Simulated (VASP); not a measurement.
# In (Pm-3m) in VASP: further runs

The runs below take In through electric field gradients, with PBE.

Everything below comes from runs of VASP 6.6.1. Logs are shortened: lines on timing, memory, paths and dates and some standing lists are left out, and cuts for length are marked.

## 1. The cell of the first run

It takes space group Pm-3m (No. 221, cubic). The conventional cell has a = 3.024 Å, b = 3.024 Å, c = 3.024 Å, α = 90.00°, β = 90.00°, γ = 90.00°. Within 4.0 Å of In (site symmetry m-3m) lie 6 In at 3.02 Å.

## 2. Electric field gradients, PBE (volume scaled by 0.9405)

Input file INCAR:

```
PREC = Accurate ; ENCUT = 520
EDIFF = 1E-8 ; ISMEAR = -1
SIGMA = 0.03 ; LREAL = False
LASPH = True ; NELM = 100
ALGO = Normal ; ISIF = 2
LWAVE = False ; LCHARG = False
GGA = PE ; LEFG = True
NBANDS = 12
```

Input file KPOINTS:

```
Automatic mesh
0
Gamma
  12 12 12
```

Input file POSCAR:

```
In
1.0
    3.0243642388      0.0000000000      0.0000000000
    0.0000000000      3.0243642388      0.0000000000
    0.0000000000      0.0000000000      3.0243642388
In
1
Direct
    0.0000000000      0.0000000000      0.0000000000
```

Potentials or basis: VASP PAW PBE potentials, release 64 (In_d).

On the command line:

```
$ cat potpaw_PBE.64/In_d/POTCAR > POTCAR
$ mpirun -np 1 vasp_std > vasp.out
```

OUTCAR:

```text
PREC = Accurate
   ENCUT = 520
   EDIFF = 1E-8
   ISMEAR = -1
   LREAL = False
   LASPH = True
   NELM = 100
   ISIF = 2
   GGA = PE

 ion  position               nearest neighbor table
   1  0.000  0.000  0.000-

  LATTYP: Found a simple cubic cell.
 ALAT       =     3.0243642388

  Lattice vectors:

 A1 = (   3.0243642388,   0.0000000000,   0.0000000000)
 A2 = (   0.0000000000,   3.0243642388,   0.0000000000)
 A3 = (   0.0000000000,   0.0000000000,   3.0243642388)

Analysis of symmetry for initial positions (statically):
=====================================================================
 Subroutine PRICEL returns:
 Original cell was already a primitive cell.

 Routine SETGRP: Setting up the symmetry group for a
 simple cubic supercell.

 Subroutine GETGRP returns: Found 48 space group operations
 (whereof 48 operations were pure point group operations)
 out of a pool of 48 trial point group operations.

The static configuration has the point symmetry O_h .

Analysis of symmetry for dynamics (positions and initial velocities):
=====================================================================
 Subroutine PRICEL returns:
 Original cell was already a primitive cell.

 Routine SETGRP: Setting up the symmetry group for a
 simple cubic supercell.

 Subroutine GETGRP returns: Found 48 space group operations
 (whereof 48 operations were pure point group operations)
 out of a pool of 48 trial point group operations.

The dynamic configuration has the point symmetry O_h .

 Subroutine INISYM returns: Found 48 space group operations
 (whereof 48 operations are pure point group operations),
 and found     1 'primitive' translations

----------------------------------------------------------------------------------------

                                     Primitive cell

  volume of cell :      27.6632

  direct lattice vectors                    reciprocal lattice vectors
     3.024364239  0.000000000  0.000000000     0.330648004  0.000000000  0.000000000
     0.000000000  3.024364239  0.000000000     0.000000000  0.330648004  0.000000000
     0.000000000  0.000000000  3.024364239     0.000000000  0.000000000  0.330648004

  length of vectors
     3.024364239  3.024364239  3.024364239     0.330648004  0.330648004  0.330648004

  position of ions in fractional coordinates (direct lattice)
     0.000000000  0.000000000  0.000000000

  ion indices of the primitive-cell ions
   primitive index   ion index
                 1           1

----------------------------------------------------------------------------------------

 KPOINTS: Automatic mesh

Automatic generation of k-mesh.
 Grid dimensions read from file:
 generate k-points for:   12   12   12

 Generating k-lattice:

  Cartesian coordinates                     Fractional coordinates (reciprocal lattice)
     0.027554000  0.000000000  0.000000000     0.083333333  0.000000000  0.000000000
     0.000000000  0.027554000  0.000000000     0.000000000  0.083333333  0.000000000
     0.000000000  0.000000000  0.027554000     0.000000000  0.000000000  0.083333333

  Length of vectors
     0.027554000  0.027554000  0.027554000

  Shift w.r.t. Gamma in fractional coordinates (k-lattice)
     0.000000000  0.000000000  0.000000000

 Subroutine IBZKPT returns following result:
 ===========================================

 Found     84 irreducible k-points:

 Following reciprocal coordinates:
            Coordinates               Weight
  0.000000  0.000000  0.000000      1.000000
  0.083333  0.000000  0.000000      6.000000
  0.166667  0.000000  0.000000      6.000000
  0.250000  0.000000  0.000000      6.000000
  0.333333  0.000000  0.000000      6.000000
  0.416667  0.000000  0.000000      6.000000
[... 16 lines left out ...]
  0.333333  0.333333  0.000000     12.000000
  0.416667  0.333333  0.000000     24.000000
 [... further k-points ...]
   k-points           NKPTS =     84   k-points in BZ     NKDIM =     84   number of bands    NBANDS=     12
   number of dos      NEDOS =    301   number of ions     NIONS =      1
   total plane-waves  NPLWV =  13824
   dimension x,y,z NGX =    24 NGY =   24 NGZ =   24
   dimension x,y,z NGXF=    48 NGYF=   48 NGZF=   48
   ions per type =               1
   NGX,Y,Z   is equivalent  to a cutoff of  13.19, 13.19, 13.19 a.u.
   NGXF,Y,Z  is equivalent  to a cutoff of  26.39, 26.39, 26.39 a.u.
 SYSTEM =  unknown system
   PREC   = accura    normal or accurate (medium, high low for compatibility)
   ISTART =      0    job   : 0-new  1-cont  2-samecut
   ICHARG =      2    charge: 1-file 2-atom 10-const
   ISPIN  =      1    spin polarized calculation?
   LNONCOLLINEAR =      F non collinear calculations
   LSORBIT =      F    spin-orbit coupling
   LASPH  =      T    aspherical Exc in radial PAW
   ENCUT  =  520.0 eV  38.22 Ry    6.18 a.u.   5.62  5.62  5.62*2*pi/ulx,y,z
   NELM   =    100;   NELMIN=  2; NELMDL= -5     # of ELM steps
   EDIFF  = 0.1E-07   stopping-criterion for ELM
   LREAL  =      F    real-space projection
   EDIFFG = 0.1E-06   stopping-criterion for IOM
   NSW    =      0    number of steps for IOM
   IBRION =     -1    ionic relax: 0-MD 1-quasi-New 2-CG
   NFREE  =      0    steps in history (QN), initial steepest desc. (CG)
   ISIF   =      2    stress and relaxation
   ISYM   =      2    0-nonsym 1-usesym 2-fastsym
   POTIM  = 0.5000    time-step for ionic-motion
   TEBEG  =    0.0;   TEEND  =   0.0 temperature during run
   PSTRESS=    0.0 pullay stress
   NELECT =      13.0000    total number of electrons
   NUPDOWN=      -1.0000    fix difference up-down
   EMIN   =  10.00;   EMAX   =-10.00  energy-range for DOS
   EFERMI =   0.00;   METHOD = LEGACY
   ISMEAR =    -1;   SIGMA  =   0.03  broadening in eV -4-tet -1-fermi 0-gaus
   EFERMI_NEDOS =   21; number of points for ismear=-14 and -15
   IALGO  =     38    algorithm
   IMIX   =      4    mixing-type and parameters
     AMIX     =   0.40;   BMIX     =  1.00
     AMIX_MAG =   1.60;   BMIX_MAG =  1.00
  volume/ion in A,a.u.               =      27.66       186.68
  Fermi-wavevector in a.u.,A,eV,Ry     =   1.272785  2.405216 22.041203  1.619983
  Thomas-Fermi vector in A             =   2.405645
   LORBIT       =      0    0 simple, 1 ext, 2 COOP (PROOUT), +10 PAW based schemes
   GGA     = PE    functional components
   LHFCALC =     F    Hartree Fock is set to
   AEXX    =    0.0000 exact exchange contribution
   IVDW    =     0    specifies the selected vdW correction
   LEPSILON=     F    determine dielectric tensor
   LRPA    =     F    only Hartree local field effects (RPA)
 non-spin polarized calculation
  energy-cutoff  :      520.00
  volume of cell :       27.66
 maximum number of plane-waves:       768
 NGX is ok and might be reduce to    24
   NGX = 11   NGY = 11   NGZ = 11

 number of electron      13.0000011 magnetization

 Free energy of the ion-electron system (eV)
  ---------------------------------------------------
  ext. energy  EPLUGINS =         0.00000000
  ---------------------------------------------------
  free energy    TOTEN  =        -2.45307390 eV

  energy without entropy =       -2.45216659  energy(sigma->0) =       -2.45262025

 E-fermi :   6.6808     XC(G=0):  -9.9131

 val. band max:        6.6301672508   @ k =   0.3333   0.1667   0.0833
 cond. band min:       6.8303638131   @ k =   0.5000   0.4167   0.2500
 fundamental gap:      0.2001965623
 Fermi energy:         6.6808283349

 k-point     1 :       0.0000    0.0000    0.0000
  band No.  band energies     occupation
      1      -8.2955      2.00000
      2      -8.2955      2.00000
      3      -7.5303      2.00000
      4      -7.5303      2.00000
      5      -7.5303      2.00000
      6      -2.4710      2.00000
      7      14.1555      0.00000
      8      14.1555      0.00000
      9      14.1555      0.00000
     10      17.3902      0.00000
     11      17.3902      0.00000
     12      18.6012      0.00000

 k-point     2 :       0.0833    0.0000    0.0000
  band No.  band energies     occupation
      1      -8.2922      2.00000
      2      -8.2595      2.00000
      3      -7.5448      2.00000
      4      -7.5448      2.00000
      5      -7.5291      2.00000
      6      -2.3509      2.00000
      7      12.6941      0.00000
      8      14.2953      0.00000
      9      14.2953      0.00000
     10      17.4589      0.00000
     11      18.0548      0.00000
     12      19.6222      0.00000
[... 316 lines left out ...]
 k-point    24 :       0.4167    0.3333    0.0000
  band No.  band energies     occupation
      1      -8.0464      2.00000
      2      -7.9742      2.00000
      3      -7.7064      2.00000
      4      -7.6649      2.00000
      5      -7.4914      2.00000
      6       2.3927      2.00000
      7       5.9836      2.00000
      8       8.8712      0.00000
      9      13.0846      0.00000
     10      19.1589      0.00000
     11      20.7392      0.00000
     12      22.5838      0.00000

 [... further k-points ...]
[... 5 lines left out ...]
  --------------------------------------------------------------------------------------
  -------------------------------------------------------------------------------------
  Total        0.3941282      0.3941282      0.3941282      0.0000000      0.0000000      0.0000000
  in kB       22.8268389     22.8268389     22.8268389      0.0000000      0.0000000      0.0000000
  external PRESSURE =      22.8268389 kB  Pullay stress =       0.0000000 kB

 VOLUME and BASIS-vectors are now :
 -----------------------------------------------------------------------------
  energy-cutoff  :      520.00
  volume of cell :       27.66
      direct lattice vectors                 reciprocal lattice vectors
     3.024364239  0.000000000  0.000000000     0.330648004  0.000000000  0.000000000
     0.000000000  3.024364239  0.000000000     0.000000000  0.330648004  0.000000000
     0.000000000  0.000000000  3.024364239     0.000000000  0.000000000  0.330648004

 POSITION                                       TOTAL-FORCE (eV/Angst)
 -----------------------------------------------------------------------------------
      0.00000      0.00000      0.00000         0.000000      0.000000      0.000000
 -----------------------------------------------------------------------------------
    total drift:                                0.000000     -0.000000      0.000000

  FREE ENERGIE OF THE ION-ELECTRON SYSTEM (eV)
  ---------------------------------------------------
  free  energy   TOTEN  =        -2.4530738981 eV

  energy  without entropy=       -2.4521665939  energy(sigma->0) =       -2.45262025

 Electric field gradients (V/A^2)
---------------------------------------------------------------------
 ion       V_xx      V_yy      V_zz      V_xy      V_xz      V_yz
---------------------------------------------------------------------
   1      -0.000    -0.000    -0.000    -0.000    -0.000    -0.000
---------------------------------------------------------------------

 Electric field gradients after diagonalization (V/A^2)
 (convention: |V_zz| > |V_xx| > |V_yy|)
----------------------------------------------------------------------
 ion       V_xx      V_yy      V_zz     asymmetry (V_yy - V_xx)/ V_zz
----------------------------------------------------------------------
   1      -0.000    -0.000    -0.000      -0.058
----------------------------------------------------------------------

           NMR quadrupolar parameters

 Cq : quadrupolar parameter    Cq=e*Q*V_zz/h
 eta: asymmetry parameters     (V_yy - V_xx)/ V_zz
 Q  : nuclear electric quadrupole moment in mb (millibarn)
----------------------------------------------------------------------
 ion       Cq(MHz)       eta       Q (mb)
----------------------------------------------------------------------
   1      -0.000      -0.058       1.000
----------------------------------------------------------------------
```

Wall time 9.6 s (1 thread of Intel Xeon 6975P-C (Granite Rapids), shared host); peak memory 0.14 GiB.

What came out:

```
Free energy : -2.4531 eV
Pressure    : 2.3 GPa
```

Caveat: without QUAD_EFG the Cq values of the log hold for a quadrupole moment of 1 mb, not for the nuclei; spin-orbit coupling is left out, which moves the levels of the heavy elements.

## 3. Electric field gradients, PBE (volume scaled by 0.9405)

Input file INCAR:

```
SYSTEM = In
ALGO = Normal
EDIFF = 1E-8
ENCUT = 520
GGA = PE
ISIF = 2
ISMEAR = -1
LASPH = .True.
LCHARG = .False.
LEFG = .True.
LREAL = .False.
LWAVE = .False.
NBANDS = 12
NELM = 80
PREC = Accurate
SIGMA = 0.03
```

Input file KPOINTS:

```
k-points
0
Gamma
  12 12 12
  0 0 0
```

POSCAR is that of step 2.

Potentials or basis: VASP PAW PBE potentials, release 64 (In_d).

On the command line:

```
$ cat potpaw_PBE.64/In_d/POTCAR > POTCAR
$ mpirun -np 1 vasp_std > vasp.out
```

OUTCAR:

```text
SYSTEM = In
   EDIFF = 1E-8
   ENCUT = 520
   GGA = PE
   ISIF = 2
   ISMEAR = -1
   LASPH = .True.
   LREAL = .False.
   NELM = 80
   PREC = Accurate

 ion  position               nearest neighbor table
   1  0.000  0.000  0.000-

  LATTYP: Found a simple cubic cell.
 ALAT       =     3.0243642388

  Lattice vectors:

 A1 = (   3.0243642388,   0.0000000000,   0.0000000000)
 A2 = (   0.0000000000,   3.0243642388,   0.0000000000)
 A3 = (   0.0000000000,   0.0000000000,   3.0243642388)

[... 564 lines left out ...]
    total drift:                                0.000000     -0.000000      0.000000

  FREE ENERGIE OF THE ION-ELECTRON SYSTEM (eV)
  ---------------------------------------------------
  free  energy   TOTEN  =        -2.4530738981 eV

  energy  without entropy=       -2.4521665939  energy(sigma->0) =       -2.45262025

 Electric field gradients (V/A^2)
---------------------------------------------------------------------
 ion       V_xx      V_yy      V_zz      V_xy      V_xz      V_yz
---------------------------------------------------------------------
   1      -0.000    -0.000    -0.000    -0.000    -0.000    -0.000
---------------------------------------------------------------------

 Electric field gradients after diagonalization (V/A^2)
 (convention: |V_zz| > |V_xx| > |V_yy|)
----------------------------------------------------------------------
 ion       V_xx      V_yy      V_zz     asymmetry (V_yy - V_xx)/ V_zz
----------------------------------------------------------------------
   1      -0.000    -0.000    -0.000      -0.058
----------------------------------------------------------------------

           NMR quadrupolar parameters

 Cq : quadrupolar parameter    Cq=e*Q*V_zz/h
 eta: asymmetry parameters     (V_yy - V_xx)/ V_zz
 Q  : nuclear electric quadrupole moment in mb (millibarn)
----------------------------------------------------------------------
 ion       Cq(MHz)       eta       Q (mb)
----------------------------------------------------------------------
   1      -0.000      -0.058       1.000
----------------------------------------------------------------------
```

Wall time 8.2 s (1 thread of Intel Xeon 6975P-C (Granite Rapids), shared host); peak memory 0.15 GiB.

What came out:

- Free energy: -2.4531 eV
- Pressure: 2.3 GPa

Levels at points of the mesh, in eV from the Fermi level:
```
           k point  band 4  band 5  band 6  band 7  band 8  band 9
(0.00, 0.00, 0.00)  -14.21  -14.21   -9.15    7.47    7.47    7.47
(0.50, 0.00, 0.00)  -14.42  -14.19   -5.39   -3.45   10.64   10.64
(0.50, 0.50, 0.00)  -14.39  -13.99   -1.47   -0.60   -0.60    3.95
(0.50, 0.50, 0.50)  -13.98  -13.98    2.20    2.20    2.20    3.17
```

Caveat: without QUAD_EFG the Cq values of the log hold for a quadrupole moment of 1 mb, not for the nuclei; spin-orbit coupling is left out, which moves the levels of the heavy elements.

[end of part 1 of 3]
